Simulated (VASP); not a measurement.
# InP (Fm-3m) in VASP: further runs

InP is run at these levels: PBE; tasks: vibrations by perturbation theory, elastic constants.

Everything below comes from runs of VASP 6.6.1. Logs are shortened: lines on timing, memory, paths and dates and some standing lists are left out, and cuts for length are marked.

## 1. The cell of the first run

It takes space group Fm-3m (No. 225, cubic). Conventional cell: a = 5.630 Å, b = 5.630 Å, c = 5.630 Å, α = 90.00°, β = 90.00°, γ = 90.00°. Within 3.7 Å of In (site symmetry m-3m) lie 6 P at 2.82 Å. P (site symmetry m-3m) has 6 In at 2.82 Å within 3.7 Å.

## 2. Vibrations by perturbation theory, PBE

INCAR

```
  PREC = Accurate
  ENCUT = 520
  EDIFF = 1E-8
  ISMEAR = -1
  SIGMA = 0.15
  LREAL = False
  LASPH = True
  NELM = 100
  ALGO = Normal
  ISIF = 2
  LWAVE = False
  LCHARG = True
  GGA = PE
  IBRION = 8
  NSW = 1
```

KPOINTS

```
Automatic mesh
0
Gamma
  14 14 14
```

POSCAR

```
InP
1.0
    0.0000000000      2.8151029628      2.8151029628
    2.8151029628      0.0000000000      2.8151029628
    2.8151029628      2.8151029628      0.0000000000
In P
1 1
Direct
    0.0000000000      0.0000000000      0.0000000000
    0.5000000000      0.5000000000      0.5000000000
```

Potentials or basis: VASP PAW PBE potentials, release 64 (In_d, P).

Launch:

```console
$ cat potpaw_PBE.64/In_d/POTCAR potpaw_PBE.64/P/POTCAR > POTCAR
$ mpirun -np 1 vasp_std > vasp.out
```

OUTCAR:

```text
PREC = Accurate
   ENCUT = 520
   EDIFF = 1E-8
   ISMEAR = -1
   LREAL = False
   LASPH = True
   NELM = 100
   ISIF = 2
   GGA = PE
   IBRION = 8
   NSW = 1

 ion  position               nearest neighbor table
   1  0.000  0.000  0.000-   2 2.82   2 2.82   2 2.82   2 2.82   2 2.82   2 2.82
   2  0.500  0.500  0.500-   1 2.82   1 2.82   1 2.82   1 2.82   1 2.82   1 2.82

  LATTYP: Found a face centered cubic cell.
 ALAT       =     5.6302059256

  Lattice vectors:

 A1 = (   0.0000000000,   2.8151029628,   2.8151029628)
 A2 = (   2.8151029628,   0.0000000000,   2.8151029628)
 A3 = (   2.8151029628,   2.8151029628,   0.0000000000)

Analysis of symmetry for initial positions (statically):
=====================================================================
 Subroutine PRICEL returns:
 Original cell was already a primitive cell.

 Routine SETGRP: Setting up the symmetry group for a
 face centered cubic supercell.

 Subroutine GETGRP returns: Found 48 space group operations
 (whereof 48 operations were pure point group operations)
 out of a pool of 48 trial point group operations.

The static configuration has the point symmetry O_h .

Analysis of symmetry for dynamics (positions and initial velocities):
=====================================================================
 Subroutine PRICEL returns:
 Original cell was already a primitive cell.

 Routine SETGRP: Setting up the symmetry group for a
 face centered cubic supercell.

 Subroutine GETGRP returns: Found 48 space group operations
 (whereof 48 operations were pure point group operations)
 out of a pool of 48 trial point group operations.

The dynamic configuration has the point symmetry O_h .

 Subroutine INISYM returns: Found 48 space group operations
 (whereof 48 operations are pure point group operations),
 and found     1 'primitive' translations

----------------------------------------------------------------------------------------

                                     Primitive cell

  volume of cell :      44.6183

  direct lattice vectors                    reciprocal lattice vectors
     0.000000000  2.815102963  2.815102963    -0.177613397  0.177613397  0.177613397
     2.815102963  0.000000000  2.815102963     0.177613397 -0.177613397  0.177613397
     2.815102963  2.815102963  0.000000000     0.177613397  0.177613397 -0.177613397

  length of vectors
     3.981156789  3.981156789  3.981156789     0.307635428  0.307635428  0.307635428

  position of ions in fractional coordinates (direct lattice)
     0.000000000  0.000000000  0.000000000
     0.500000000  0.500000000  0.500000000

  ion indices of the primitive-cell ions
   primitive index   ion index
                 1           1
                 2           2

----------------------------------------------------------------------------------------

 KPOINTS: Automatic mesh

Automatic generation of k-mesh.
 Grid dimensions read from file:
 generate k-points for:   14   14   14

 Generating k-lattice:

  Cartesian coordinates                     Fractional coordinates (reciprocal lattice)
    -0.012686671  0.012686671  0.012686671     0.071428571  0.000000000  0.000000000
     0.012686671 -0.012686671  0.012686671     0.000000000  0.071428571  0.000000000
     0.012686671  0.012686671 -0.012686671     0.000000000  0.000000000  0.071428571

  Length of vectors
     0.021973959  0.021973959  0.021973959

  Shift w.r.t. Gamma in fractional coordinates (k-lattice)
     0.000000000  0.000000000  0.000000000

 Subroutine IBZKPT returns following result:
 ===========================================

 Found    104 irreducible k-points:

 Following reciprocal coordinates:
            Coordinates               Weight
  0.000000  0.000000  0.000000      1.000000
  0.071429  0.000000  0.000000      8.000000
  0.142857  0.000000  0.000000      8.000000
  0.214286  0.000000  0.000000      8.000000
  0.285714  0.000000  0.000000      8.000000
  0.357143  0.000000  0.000000      8.000000
[... 16 lines left out ...]
  0.214286  0.142857  0.000000     24.000000
  0.285714  0.142857  0.000000     24.000000
 [... further k-points ...]
   k-points           NKPTS =    104   k-points in BZ     NKDIM =    104   number of bands    NBANDS=     13
   number of dos      NEDOS =    301   number of ions     NIONS =      2
   total plane-waves  NPLWV =  27000
   dimension x,y,z NGX =    30 NGY =   30 NGZ =   30
[... 15 lines left out ...]
   LREAL  =      F    real-space projection
   EDIFFG = 0.1E-06   stopping-criterion for IOM
   NSW    =      1    number of steps for IOM
   IBRION =      8    ionic relax: 0-MD 1-quasi-New 2-CG
   NFREE  =      0    steps in history (QN), initial steepest desc. (CG)
   ISIF   =      2    stress and relaxation
   ISYM   =      2    0-nonsym 1-usesym 2-fastsym
   POTIM  = 0.5000    time-step for ionic-motion
   TEBEG  =    0.0;   TEEND  =   0.0 temperature during run
   PSTRESS=    0.0 pullay stress
   NELECT =      18.0000    total number of electrons
   NUPDOWN=      -1.0000    fix difference up-down
   EMIN   =  10.00;   EMAX   =-10.00  energy-range for DOS
   EFERMI =   0.00;   METHOD = LEGACY
   ISMEAR =    -1;   SIGMA  =   0.15  broadening in eV -4-tet -1-fermi 0-gaus
   EFERMI_NEDOS =   21; number of points for ismear=-14 and -15
   IALGO  =     38    algorithm
   IMIX   =      4    mixing-type and parameters
     AMIX     =   0.40;   BMIX     =  1.00
     AMIX_MAG =   1.60;   BMIX_MAG =  1.00
  volume/ion in A,a.u.               =      22.31       150.55
  Fermi-wavevector in a.u.,A,eV,Ry     =   1.209655  2.285916 19.908919  1.463264
  Thomas-Fermi vector in A             =   2.345225
   LORBIT       =      0    0 simple, 1 ext, 2 COOP (PROOUT), +10 PAW based schemes
   GGA     = PE    functional components
   LHFCALC =     F    Hartree Fock is set to
   AEXX    =    0.0000 exact exchange contribution
   IVDW    =     0    specifies the selected vdW correction
   LEPSILON=     F    determine dielectric tensor
   LRPA    =     F    only Hartree local field effects (RPA)
 non-spin polarized calculation
  energy-cutoff  :      520.00
  volume of cell :       44.62
 maximum number of plane-waves:      1243
 NGX is ok and might be reduce to    30
   NGX = 15   NGY = 15   NGZ = 15

--------------------------------------- Ionic step        1  -------------------------------------------

 number of electron      17.9999996 magnetization

 Free energy of the ion-electron system (eV)
  ---------------------------------------------------
  ext. energy  EPLUGINS =         0.00000000
  ---------------------------------------------------
  free energy    TOTEN  =        -7.93486970 eV

  energy without entropy =       -7.86003586  energy(sigma->0) =       -7.89745278

 E-fermi :   6.4736     XC(G=0): -10.1678

 val. band max:        6.4589272751   @ k =   0.3571   0.0000   0.0000
 cond. band min:       6.4781339859   @ k =  -0.1429   0.0714   0.0000
 fundamental gap:      0.0192067108
 Fermi energy:         6.4736351509

 k-point     1 :       0.0000    0.0000    0.0000
  band No.  band energies     occupation
      1      -7.7119      2.00000
      2      -7.7119      2.00000
      3      -7.6953      2.00000
      4      -7.6953      2.00000
      5      -7.6953      2.00000
      6      -5.2107      2.00000
      7       6.1959      1.72868
      8       6.1959      1.72868
      9       6.1959      1.72868
     10       6.5811      0.65624
     11      13.5342      0.00000
     12      13.5342      0.00000
     13      13.5342      0.00000
[... 354 lines left out ...]
  band No.  band energies     occupation
      1      -7.7767      2.00000
      2      -7.7133      2.00000
      3      -7.7052      2.00000
      4      -7.6617      2.00000
      5      -7.6505      2.00000
      6      -4.3356      2.00000
      7       2.7312      2.00000
      8       5.5349      1.99618
      9       5.7788      1.98072
     10       8.6169      0.00000
     11      10.8174      0.00000
     12      12.0460      0.00000
     13      12.7682      0.00000

 [... further k-points ...]

------------------------ aborting loop because EDIFF is reached ----------------------------------------

  FORCE on cell =-STRESS in cart. coord.  units (eV):
  Direction    XX          YY          ZZ          XY          YZ          ZX
  --------------------------------------------------------------------------------------
  -------------------------------------------------------------------------------------
  Total       -0.8431124     -0.8431124     -0.8431124      0.0000000      0.0000000      0.0000000
  in kB      -30.2749354    -30.2749354    -30.2749354      0.0000000      0.0000000      0.0000000
  external PRESSURE =     -30.2749354 kB  Pullay stress =       0.0000000 kB

 VOLUME and BASIS-vectors are now :
 -----------------------------------------------------------------------------
  energy-cutoff  :      520.00
  volume of cell :       44.62
      direct lattice vectors                 reciprocal lattice vectors
     0.000000000  2.815102963  2.815102963    -0.177613397  0.177613397  0.177613397
     2.815102963  0.000000000  2.815102963     0.177613397 -0.177613397  0.177613397
     2.815102963  2.815102963  0.000000000     0.177613397  0.177613397 -0.177613397

 POSITION                                       TOTAL-FORCE (eV/Angst)
 -----------------------------------------------------------------------------------
      0.00000      0.00000      0.00000         0.000000      0.000000     -0.000000
      2.81510      2.81510      2.81510         0.000000      0.000000      0.000000
 -----------------------------------------------------------------------------------
    total drift:                               -0.000000      0.000000      0.000000

  FREE ENERGIE OF THE ION-ELECTRON SYSTEM (eV)
  ---------------------------------------------------
  free  energy   TOTEN  =        -7.9348696977 eV

  energy  without entropy=       -7.8600358635  energy(sigma->0) =       -7.89745278

[... ionic steps 2 to 3 ...]

--------------------------------------- Ionic step        4  -------------------------------------------

------------------------ aborting loop because EDIFF is reached ----------------------------------------

[... ionic steps 5 to 6 ...]

--------------------------------------- Ionic step        7  -------------------------------------------

 Free energy of the ion-electron system (eV)
  ---------------------------------------------------
  ---------------------------------------------------
  free energy    TOTEN  =        -0.04757300 eV

  energy without entropy =       -0.04757300

------------------------ aborting loop because EDIFF is reached ----------------------------------------

 INTERNAL STRAIN TENSOR  FOR ION    2  DIRECTION 1   (eV/Angst):
 -----------------------------------------------------------------------------
    -0.04174  0.00000  0.00000
     0.00000  0.03066 -0.00000
    -0.00000 -0.00000  0.03066

 INTERNAL STRAIN TENSOR FOR ION    2 for displacements in x,y,z  (eV/Angst):
          X           Y           Z          XY          YZ          ZX
  --------------------------------------------------------------------------------
  x     0.00000     0.00000     0.00000     0.00000     0.00000     0.00000
  y     0.00000     0.00000     0.00000     0.00000     0.00000     0.00000
  z     0.00000     0.00000     0.00000     0.00000     0.00000     0.00000

 SECOND DERIVATIVES (NOT SYMMETRIZED)
 ------------------------------------
               1X          1Y          1Z          2X          2Y          2Z
  1X    -1.306932    0.000000    0.000000    1.306932    0.000000    0.000000
  1Y     0.000000   -1.306932    0.000000    0.000000    1.306932    0.000000
  1Z     0.000000    0.000000   -1.306932    0.000000    0.000000    1.306932
  2X     1.335984    0.000000    0.000000   -1.335984    0.000000    0.000000
  2Y     0.000000    1.335984    0.000000    0.000000   -1.335984    0.000000
  2Z     0.000000    0.000000    1.335984    0.000000    0.000000   -1.335984

 Eigenvectors and eigenvalues of the dynamical matrix
 ----------------------------------------------------

   1 f  =    3.650166 THz    22.934668 2PiTHz  121.756425 cm-1    15.095866 meV
             X         Y         Z           dx          dy          dz
      0.000000  0.000000  0.000000     0.000000    0.456954    0.000000
      2.815103  2.815103  2.815103     0.000000   -0.889490    0.000000
[... 21 lines left out ...]
   6 f/i=    0.016309 THz     0.102472 2PiTHz    0.544008 cm-1     0.067448 meV
             X         Y         Z           dx          dy          dz
      0.000000  0.000000  0.000000     0.000000    0.000000    0.889490
      2.815103  2.815103  2.815103     0.000000    0.000000    0.456954

--------------------------------------------------------------------------------------------------------

 ELASTIC MODULI CONTR FROM IONIC RELAXATION (kBar)
 Direction    XX          YY          ZZ          XY          YZ          ZX
 --------------------------------------------------------------------------------
 XX           0.0000      0.0000      0.0000      0.0000      0.0000      0.0000
 YY           0.0000      0.0000      0.0000      0.0000      0.0000      0.0000
 ZZ           0.0000      0.0000      0.0000      0.0000      0.0000      0.0000
 XY           0.0000      0.0000      0.0000      0.0000      0.0000      0.0000
 YZ           0.0000      0.0000      0.0000      0.0000      0.0000      0.0000
 ZX           0.0000      0.0000      0.0000      0.0000      0.0000      0.0000
 --------------------------------------------------------------------------------
```

It took 7.9 min on 1 thread of Intel Xeon Platinum 8259CL at 2.50GHz (Skylake/Cascade Lake), shared host; peak memory 0.44 GiB.

What came out:

- Highest phonon frequency at Γ, LO-TO splitting left out: 122 cm⁻¹

Phonon frequencies in cm⁻¹ (negative: imaginary):
```tsv
q point	frequencies
(0.000, 0.000, 0.000)	-1 -1 -1 122 122 122
```

Caveat: the cell stands under pressure or tension, which shifts response properties; spin-orbit coupling is left out, which moves the levels of the heavy elements.

## 3. Elastic constants, PBE

This run uses another cell than the first one, of 20.51 Å³/atom.

INCAR

```
  PREC = Accurate
  ENCUT = 600
  EDIFF = 1E-8
  ISMEAR = -1
  SIGMA = 0.15
  LREAL = F
  LASPH = T
  NELM = 80
  ALGO = Normal
  ISIF = 3
  LWAVE = F
  LCHARG = T
  GGA = PE
  IBRION = 6
  NFREE = 2
  POTIM = 0.015
  NSW = 1
```

KPOINTS

```
regular mesh
0
Gamma
  14 14 14
```

POSCAR

```
InP
1.0
    0.0000000000      2.7375154105      2.7375154105
    2.7375154105      0.0000000000      2.7375154105
    2.7375154105      2.7375154105      0.0000000000
In P
1 1
Direct
    0.0000000000      0.0000000000      0.0000000000
    0.5000000000      0.5000000000      0.5000000000
```

Potentials or basis: VASP PAW PBE potentials, release 64 (In_d, P).

Launch:

```console
$ cat potpaw_PBE.64/In_d/POTCAR potpaw_PBE.64/P/POTCAR > POTCAR
$ mpirun -np 1 vasp_std > vasp.out
```

Wall time 63 min (1 thread of Intel Xeon 8259CL, shared host); peak memory 0.88 GiB.

The run converged. Its results:

* Elastic constants C11, C12, C44: 173, 44, 31 GPa
* Voigt bulk modulus: 87 GPa
* Highest phonon frequency at Γ, LO-TO splitting left out: 171 cm⁻¹

Phonon frequencies in cm⁻¹ (negative: imaginary):
| q point | frequencies |
| --- | --- |
| (0.000, 0.000, 0.000) | 0 0 0 171 171 171 |

Elastic tensor in Voigt notation (GPa, in the Cartesian axes of the cell as first typed):
```
173  44  44   0   0   0
 44 173  44   0   0   0
 44  44 173   0   0   0
  0   0   0  31   0   0
  0   0   0   0  31   0
  0   0   0   0   0  31
```

Clamped-ion elastic tensor (GPa):
```
173  44  44   0   0   0
 44 173  44   0   0   0
 44  44 173   0   0   0
  0   0   0  31   0   0
  0   0   0   0  31   0
  0   0   0   0   0  31
```

On the elastic constants: the cell is under a pressure of 3.0 GPa, the mean of the first three numbers on the first "in kB" line of OUTCAR. That line isn't among those quoted here. By convention, VASP's IBRION = 6 tables give the curvature of the energy in logarithmic strain, while the moduli and stability follow from the slopes of stress against strain. In a stressed cell the two differ by the pressure in the nine constants of the upper-left block (C11, C12, …, C33). So 3.0 GPa was added to those nine, and the others, such as C44, are unchanged. That makes C11 173 GPa in place of 170, and the Voigt bulk modulus 87 GPa in place of 84.

Caveat: the cell is under stress, which shifts elastic constants; spin-orbit coupling is left out, which moves the levels of the heavy elements.

## 4. Vibrations by perturbation theory, PBE

This run uses another cell than the first one, of 18.30 Å³/atom.

INCAR

```
SYSTEM = InP
ALGO = Normal
EDIFF = 1E-8
ENCUT = 520
GGA = PE
IBRION = 8
ISIF = 2
ISMEAR = -1
LASPH = .True.
LCHARG = .False.
LREAL = .False.
LWAVE = .False.
NELM = 60
NSW = 1
PREC = Accurate
SIGMA = 0.15
```

KPOINTS

```
k-points
0
Gamma
  14 14 14
  0 0 0
```

POSCAR

```
InP
1.0
    0.0000000000      2.6350042687      2.6350042687
    2.6350042687      0.0000000000      2.6350042687
    2.6350042687      2.6350042687      0.0000000000
In P
1 1
Direct
    0.0000000000      0.0000000000      0.0000000000
    0.5000000000      0.5000000000      0.5000000000
```

Potentials or basis: VASP PAW PBE potentials, release 64 (In_d, P).

Launch:

```console
$ cat potpaw_PBE.64/In_d/POTCAR potpaw_PBE.64/P/POTCAR > POTCAR
$ mpirun -np 1 vasp_std > vasp.out
```

OUTCAR:

```text
SYSTEM = InP
   EDIFF = 1E-8
   ENCUT = 520
   GGA = PE
   IBRION = 8
   ISIF = 2
   ISMEAR = -1
   LASPH = .True.
   LREAL = .False.
   NELM = 60
   NSW = 1
   PREC = Accurate

 ion  position               nearest neighbor table
   1  0.000  0.000  0.000-   2 2.64   2 2.64   2 2.64   2 2.64   2 2.64   2 2.64
   2  0.500  0.500  0.500-   1 2.64   1 2.64   1 2.64   1 2.64   1 2.64   1 2.64

  LATTYP: Found a face centered cubic cell.
[... 642 lines left out ...]
               1X          1Y          1Z          2X          2Y          2Z
  1X    -4.974714    0.000000    0.000000    4.974714    0.000000    0.000000
  1Y     0.000000   -4.974714    0.000000    0.000000    4.974714    0.000000
  1Z     0.000000    0.000000   -4.974714    0.000000    0.000000    4.974714
  2X     5.011592    0.000000    0.000000   -5.011592    0.000000    0.000000
  2Y     0.000000    5.011592    0.000000    0.000000   -5.011592    0.000000
  2Z     0.000000    0.000000    5.011592    0.000000    0.000000   -5.011592

 Eigenvectors and eigenvalues of the dynamical matrix
 ----------------------------------------------------

   1 f  =    7.080464 THz    44.487869 2PiTHz  236.178867 cm-1    29.282434 meV
             X         Y         Z           dx          dy          dz
      0.000000  0.000000  0.000000    -0.459585    0.000000    0.000000
      2.635004  2.635004  2.635004     0.888134    0.000000    0.000000
[... 21 lines left out ...]
   6 f/i=    0.010672 THz     0.067056 2PiTHz    0.355992 cm-1     0.044137 meV
             X         Y         Z           dx          dy          dz
      0.000000  0.000000  0.000000    -0.888134    0.000000    0.000000
      2.635004  2.635004  2.635004    -0.459585    0.000000    0.000000

--------------------------------------------------------------------------------------------------------

 ELASTIC MODULI CONTR FROM IONIC RELAXATION (kBar)
 Direction    XX          YY          ZZ          XY          YZ          ZX
 --------------------------------------------------------------------------------
 XX           0.0000      0.0000      0.0000      0.0000      0.0000      0.0000
 YY           0.0000      0.0000      0.0000      0.0000      0.0000      0.0000
 ZZ           0.0000      0.0000      0.0000      0.0000      0.0000      0.0000
 XY           0.0000      0.0000      0.0000      0.0000      0.0000      0.0000
 YZ           0.0000      0.0000      0.0000      0.0000      0.0000      0.0000
 ZX           0.0000      0.0000      0.0000      0.0000      0.0000      0.0000
 --------------------------------------------------------------------------------
```

stdout:

```text
POSCAR found type information on POSCAR InP
 POSCAR found :  2 types and       2 ions
 scaLAPACK will be used
 LDA part: xc-table for (Slater+PW92), standard interpolation
 POSCAR, INCAR and KPOINTS ok, starting setup
 FFT: planning ... GRIDC
 FFT: planning ... GRID_SOFT
 FFT: planning ... GRID
 WAVECAR not read
 entering main loop
 Linear response reoptimize wavefunctions to high precision
 Linear response DOF=           2
 Linear response progress:
 first order change of Fermi-energy  -0.54275E-03
 force on displaced ion       1 direction 1 :  -4.975   0.000   0.000
 Linear response progress:
 first order change of Fermi-energy   0.17145E-02
 force on displaced ion       2 direction 1 :  -5.012   0.000   0.000
 Linear response finished
```

It took 3.7 min on 1 thread of Intel Xeon Platinum 8488C (Sapphire Rapids), shared host; peak memory 0.38 GiB.

Results:

```
Highest phonon frequency at Γ, LO-TO splitting left out : 236 cm⁻¹
```

Phonon frequencies in cm⁻¹ (negative: imaginary):
```csv
q point,frequencies
"(0.000, 0.000, 0.000)",0 0 0 236 236 236
```

Caveat: the cell stands under pressure or tension, which shifts response properties; spin-orbit coupling is left out, which moves the levels of the heavy elements.
